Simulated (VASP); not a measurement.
# CuO2 (Cmcm) in VASP: a series of runs, part 2 of 2

VASP 6.6.1. Earlier steps stand in the parts before.

## (3) Relaxation of cell and atoms, PBEsol

The input, INCAR:

```
SYSTEM = CuO2
ALGO     = Normal         ! electronic algorithm
EDIFF    = 1E-7           ! SCF threshold, eV
EDIFFG   = -0.01          ! ionic threshold
ENCUT    = 800            ! plane-wave cutoff, eV
GGA      = PS             ! functional
GGA_COMPAT= .False.      
IBRION   = 2              ! ionic algorithm
ISIF     = 3              ! what is computed and relaxed
ISMEAR   = -1             ! smearing method
KPAR     = 8            
LASPH    = .True.         ! aspherical terms in the spheres
LCHARG   = .False.        ! write CHGCAR
LREAL    = .False.        ! projectors in reciprocal space
LWAVE    = .False.        ! write WAVECAR
NELM     = 120            ! most SCF steps
NELMIN   = 4            
NSW      = 60             ! ionic steps
PREC     = Accurate       ! precision mode
SIGMA    = 0.05           ! smearing width, eV
```

The input, KPOINTS:

```
k-points
0
Gamma
  10 10 6
  0 0 0
```

The input, POSCAR:

```
CuO2
1.0
    1.4126150000     -5.2107470000      0.0000000000
    1.4126150000      5.2107470000      0.0000000000
    0.0000000000      0.0000000000      4.3434240000
Cu O
2 4
Direct
    0.1672530000      0.8327470000      0.7500000000
    0.8327470000      0.1672530000      0.2500000000
    0.7889700000      0.2110300000      0.7500000000
    0.2110300000      0.7889700000      0.2500000000
    0.5514860000      0.4485140000      0.7500000000
    0.4485140000      0.5514860000      0.2500000000
```

Potentials or basis: VASP PAW PBE potentials, release 64 (Cu, O).

Run with:

```console
$ cat potpaw_PBE.64/Cu/POTCAR potpaw_PBE.64/O/POTCAR > POTCAR
$ mpirun -np 8 vasp_std > vasp.out
```

Run time: 15 min. Hardware: 8 MPI ranks of Intel Xeon 6975P-C (Granite Rapids), shared host; peak memory 0.6 GiB.

Results (log left out):

| Quantity | Value |
| --- | --- |
| Free energy | -29.9835 eV |
| Relaxed volume | 9.17 Å³/atom |
| Relaxed cell | a = 5.203 Å, b = 5.203 Å, c = 3.723 Å, α = 90.00°, β = 90.00°, γ = 146.93° |
| Space group after relaxing (to 0.1 Å) | Cmcm (No. 63) |
| Energy gained by relaxing | 41.8 meV/atom |
| Ionic steps | 29 |
| Pressure after relaxing | 0.0 GPa |
| Largest force after relaxing | 0.007 eV/Å |
| Band gap on the k mesh | zero (bands 23 and 24 overlap by 0.84 eV) |

Forces in eV/Å, atoms in the order of the input:
```
Cu   0.000  0.007  0.000
Cu   0.000 -0.007  0.000
O    0.000 -0.001  0.000
O    0.000  0.001  0.000
O    0.000  0.002  0.000
O    0.000 -0.002  0.000
```

Stress tensor (GPa, compression positive):
```
-0.08  0.00  0.00
 0.00  0.10  0.00
 0.00  0.00 -0.16
```

The path:
| step | energy change (eV) | largest force (eV/Å) | pressure (GPa) | volume (Å³) |
| --- | --- | --- | --- | --- |
| 1 | 0.0000 | 0.4334 | -7.82 | 63.94 |
| 2 | -0.0080 | 0.7997 | 7.54 | 59.25 |
| 3 | -0.0709 | 0.2663 | -0.55 | 61.44 |
| 4 | -0.0847 | 0.2035 | -0.46 | 60.91 |
| 5 | -0.1094 | 0.2643 | 0.26 | 59.33 |
| 6 | -0.0965 | 0.5969 | 4.35 | 56.17 |
| 7 | -0.1136 | 0.3822 | 1.44 | 58.10 |
| 8 | -0.1239 | 0.2346 | 0.67 | 58.00 |
| 9 | -0.1416 | 0.2438 | -1.26 | 57.66 |
| 10 | -0.1475 | 0.7063 | -3.85 | 56.95 |
| 11 | -0.1523 | 0.7151 | -3.85 | 56.83 |
| 12 | -0.1671 | 0.7428 | -3.71 | 56.46 |
| 13 | -0.1934 | 0.8022 | -3.14 | 55.72 |
| 14 | -0.1490 | 0.9014 | 0.05 | 54.18 |
| 15 | -0.1987 | 0.8200 | -2.77 | 55.44 |
| 16 | -0.1996 | 0.8334 | -2.52 | 55.27 |
| 17 | -0.2122 | 0.7247 | -2.01 | 55.15 |
| 18 | -0.2385 | 0.3879 | -0.30 | 54.78 |
| 19 | -0.2354 | 0.3404 | 3.68 | 54.05 |
| 20 | -0.2466 | 0.0947 | 1.44 | 54.45 |
| 21 | -0.2484 | 0.0913 | 0.88 | 54.60 |
| 22 | -0.2498 | 0.0848 | -0.16 | 54.90 |
| 23 | -0.2501 | 0.0688 | -0.08 | 54.91 |
| 24 | -0.2508 | 0.0320 | 0.06 | 54.92 |
| 25 | -0.2509 | 0.0344 | 0.21 | 54.93 |
| 26 | -0.2510 | 0.0109 | -0.05 | 55.00 |
| 27 | -0.2510 | 0.0069 | -0.10 | 55.01 |
| 28 | -0.2510 | 0.0080 | -0.07 | 55.00 |
| 29 | -0.2510 | 0.0073 | -0.05 | 55.01 |

Final structure:
```
CELL_PARAMETERS angstrom
1.48095 -4.98765 0.00000
1.48095 4.98765 0.00000
0.00000 0.00000 3.72340
ATOMIC_POSITIONS crystal
Cu 0.15657 0.84343 0.75000
Cu 0.84343 0.15657 0.25000
O 0.79307 0.20693 0.75000
O 0.20693 0.79307 0.25000
O 0.52853 0.47147 0.75000
O 0.47147 0.52853 0.25000
```

Levels at points of the mesh, in eV from the Fermi level:
```tsv
k point	band 20	band 21	band 22	band 23	band 24	band 25	band 26	band 27
(0.00, 0.00, 0.00)	-1.60	-1.49	-1.06	-0.65	-0.20	0.63	1.80	5.42
(0.50, 0.00, 0.00)	-1.94	-1.81	-1.76	-1.23	0.06	0.14	1.97	9.48
(0.50, 0.50, 0.00)	-1.48	-1.45	-1.03	-0.42	0.15	0.57	1.93	7.74
(0.00, 0.00, 0.50)	-1.91	-0.64	-0.64	0.24	0.24	0.30	0.30	8.32
(0.50, 0.00, 0.50)	-2.45	-0.99	-0.99	0.23	0.23	0.67	0.67	10.77
(0.50, 0.50, 0.50)	-1.90	-0.56	-0.56	0.42	0.42	0.44	0.44	8.74
```

Caveat: the PAW data sets were made with another functional, which shifts forces and pressure a little; semilocal functionals often make such compounds metallic where correlation or magnetic order opens a gap, which also shifts bond lengths. With open d or f shells a metallic result of PBEsol can be an artefact of self-interaction; +U or a hybrid may open a gap.

## (4) Single point, PBEsol

This run uses another cell than the first one, of 9.30 Å³/atom.

The input, INCAR:

```
  ALGO = Normal
  EDIFF = 1E-6
  ENCUT = 520
  GGA = PS
  ISIF = 2
  ISMEAR = -1
  LASPH = True
  LCHARG = False
  LREAL = False
  LWAVE = False
  NBANDS = 32
  NELM = 80
  PREC = Accurate
  SIGMA = 0.05
```

The input, KPOINTS:

```
k-points
0
Gamma
  10 10 6
```

The input, POSCAR:

```
CuO2
1.0
    1.4128977787     -4.8423645896      0.0000000000
    1.4128977787      4.8423645896      0.0000000000
    0.0000000000      0.0000000000      4.0785976000
Cu O
2 4
Direct
    0.1592666323      0.8407333677      0.7500000000
    0.8407333677      0.1592666323      0.2500000000
    0.7905886994      0.2094113006      0.7500000000
    0.2094113006      0.7905886994      0.2500000000
    0.5325529704      0.4674470296      0.7500000000
    0.4674470296      0.5325529704      0.2500000000
```

Run with:

```console
$ cat potpaw_PBE.64/Cu/POTCAR potpaw_PBE.64/O/POTCAR > POTCAR
$ mpirun -np 1 vasp_std > vasp.out
```

Wall time 9 min (1 thread of Intel Xeon Platinum 8488C (Sapphire Rapids), shared host); peak memory 0.32 GiB.

Results (log left out):

```yaml
Free_energy: -29.9104 eV
Pressure: 0.9 GPa
Largest_force: 0.155 eV/Å
Band_gap_on_the_k_mesh: zero (bands 23 and 24 overlap by 0.61 eV)
```

Forces in eV/Å, atoms in the order of the input:
```
Cu   0.000 -0.023  0.000
Cu   0.000  0.023  0.000
O    0.000 -0.087  0.000
O    0.000  0.087  0.000
O    0.000  0.155  0.000
O    0.000 -0.155  0.000
```

Stress tensor (GPa, compression positive):
```
 2.15  0.00  0.00
 0.00  1.26  0.00
 0.00  0.00 -0.60
```

Levels at points of the mesh, in eV from the Fermi level:
| k point | band 21 | band 22 | band 23 | band 24 | band 25 | band 26 |
| --- | --- | --- | --- | --- | --- | --- |
| (0.00, 0.00, 0.00) | -1.42 | -1.00 | -0.94 | 0.46 | 0.72 | 0.91 |
| (0.50, 0.00, 0.00) | -1.97 | -1.79 | -1.61 | 0.35 | 0.39 | 1.05 |
| (0.50, 0.50, 0.00) | -1.50 | -1.30 | -0.82 | 0.73 | 1.00 | 1.05 |
| (0.00, 0.00, 0.50) | -0.91 | -0.91 | 0.10 | 0.10 | 0.68 | 0.68 |
| (0.50, 0.00, 0.50) | -1.06 | -1.06 | 0.23 | 0.23 | 0.58 | 0.58 |
| (0.50, 0.50, 0.50) | -0.92 | -0.92 | 0.17 | 0.17 | 0.93 | 0.93 |

Caveat: the PAW data sets were made with another functional, which shifts forces and pressure a little; semilocal functionals often make such compounds metallic where correlation or magnetic order opens a gap, which also shifts bond lengths.

## (5) Single point, PBEsol

The input, INCAR:

```
SYSTEM = CuO2
PREC     = Accurate       ! precision mode
ENCUT    = 520            ! plane-wave cutoff, eV
EDIFF    = 1E-6           ! SCF threshold, eV
ISMEAR   = -1             ! smearing method
SIGMA    = 0.05           ! smearing width, eV
LREAL    = .FALSE.        ! projectors in reciprocal space
LASPH    = .TRUE.         ! aspherical terms in the spheres
NELM     = 100            ! most SCF steps
ALGO     = Normal         ! electronic algorithm
ISIF     = 2              ! what is computed and relaxed
LWAVE    = .FALSE.        ! write WAVECAR
LCHARG   = .FALSE.        ! write CHGCAR
GGA      = PS             ! functional
NBANDS   = 32             ! bands
```

The input, KPOINTS:

```
regular mesh
0
G
  10 10 6
  0 0 0
```

The input, POSCAR:

```
CuO2
1.0
    1.4126150000     -5.2107470000      0.0000000000
    1.4126150000      5.2107470000      0.0000000000
    0.0000000000      0.0000000000      4.3434240000
Cu O
2 4
Direct
    0.1672530000      0.8327470000      0.7500000000
    0.8327470000      0.1672530000      0.2500000000
    0.7889700000      0.2110300000      0.7500000000
    0.2110300000      0.7889700000      0.2500000000
    0.5514860000      0.4485140000      0.7500000000
    0.4485140000      0.5514860000      0.2500000000
```

Run with:

```console
$ cat potpaw_PBE.64/Cu/POTCAR potpaw_PBE.64/O/POTCAR > POTCAR
$ mpirun -np 1 vasp_std > vasp.out
```

It took 8.4 min on 1 thread of Intel Xeon Platinum 8488C (Sapphire Rapids), shared host; peak memory 0.35 GiB.

The run converged. Its results:

| Item | Value |
| --- | --- |
| Free energy | -29.7227 eV |
| Pressure | -7.8 GPa |
| Largest force | 0.429 eV/Å |
| Band gap on the k mesh | zero (bands 23 and 24 overlap by 0.51 eV) |

Forces on the atoms (eV/Å):
```
Cu   0.000 -0.041  0.000
Cu   0.000  0.041  0.000
O    0.000  0.429  0.000
O    0.000 -0.429  0.000
O    0.000 -0.220  0.000
O    0.000  0.220  0.000
```

Stress tensor (GPa, compression positive):
```
-8.86  0.00  0.00
 0.00 -7.48  0.00
 0.00  0.00 -6.94
```

Levels at points of the mesh, in eV from the Fermi level:
| k point | band 21 | band 22 | band 23 | band 24 | band 25 | band 26 |
| --- | --- | --- | --- | --- | --- | --- |
| (0.00, 0.00, 0.00) | -1.09 | -1.07 | -0.60 | -0.09 | 0.96 | 1.24 |
| (0.50, 0.00, 0.00) | -1.90 | -1.73 | -1.36 | 0.34 | 0.60 | 0.69 |
| (0.50, 0.50, 0.00) | -1.25 | -1.20 | -0.98 | 0.36 | 1.11 | 1.25 |
| (0.00, 0.00, 0.50) | -1.00 | -1.00 | 0.28 | 0.28 | 1.11 | 1.11 |
| (0.50, 0.00, 0.50) | -0.80 | -0.80 | 0.26 | 0.26 | 0.75 | 0.75 |
| (0.50, 0.50, 0.50) | -0.55 | -0.55 | 0.06 | 0.06 | 1.20 | 1.20 |

Caveat: the cell stands under tension; the PAW data sets were made with another functional, which shifts forces and pressure a little; semilocal functionals often make such compounds metallic where correlation or magnetic order opens a gap, which also shifts bond lengths. With open d or f shells a metallic result of PBEsol can be an artefact of self-interaction; +U or a hybrid may open a gap.

## (6) Summary

| task | level | potentials or basis | cell | cutoff (eV) | second try | gap on the mesh (eV) | pressure (GPa) | relaxed volume (Å³/atom) | largest force (eV/Å) |
| --- | --- | --- | --- | --- | --- | --- | --- | --- | --- |
| relaxation of cell and atoms | LDA | VASP PAW LDA potentials, release 64 (Cu, O) | relaxed from a = 5.399, b = 5.399, c = 4.343 Å, angles 90.0, 90.0, 149.7°, 6 atoms, atomic positions A | 800 | timeout | none | 0.0 | 8.82 | 0.01 |
| relaxation of cell and atoms | PBEsol | VASP PAW PBE potentials, release 64 (Cu, O) | relaxed from a = 5.399, b = 5.399, c = 4.343 Å, angles 90.0, 90.0, 149.7°, 6 atoms, atomic positions A | 800 | timeout | none | 0.0 | 9.17 | 0.01 |
| single point | PBEsol | VASP PAW PBE potentials, release 64 (Cu, O) | a = 5.044, b = 5.044, c = 4.079 Å, angles 90.0, 90.0, 147.5°, 6 atoms, atomic positions B | 520 | - | none | 0.9 | - | 0.16 |
| single point | PBEsol | VASP PAW PBE potentials, release 64 (Cu, O) | a = 5.399, b = 5.399, c = 4.343 Å, angles 90.0, 90.0, 149.7°, 6 atoms, atomic positions A | 520 | - | none | -7.8 | - | 0.43 |

Alike in all rows: no spin polarisation; k mesh 10 × 10 × 6; smearing fermi-dirac 0.05 eV.

Caveats: semilocal functionals often make such compounds metallic where correlation or magnetic order opens a gap, which also shifts bond lengths; the PAW data sets were made with another functional, which shifts forces and pressure a little (at least some runs); the volume moved by over 15 % at a fixed basis, so the end points are rough (at least some runs); the cell stands under tension (at least some runs).

Absolute energies hang on the potentials; compare differences alone.
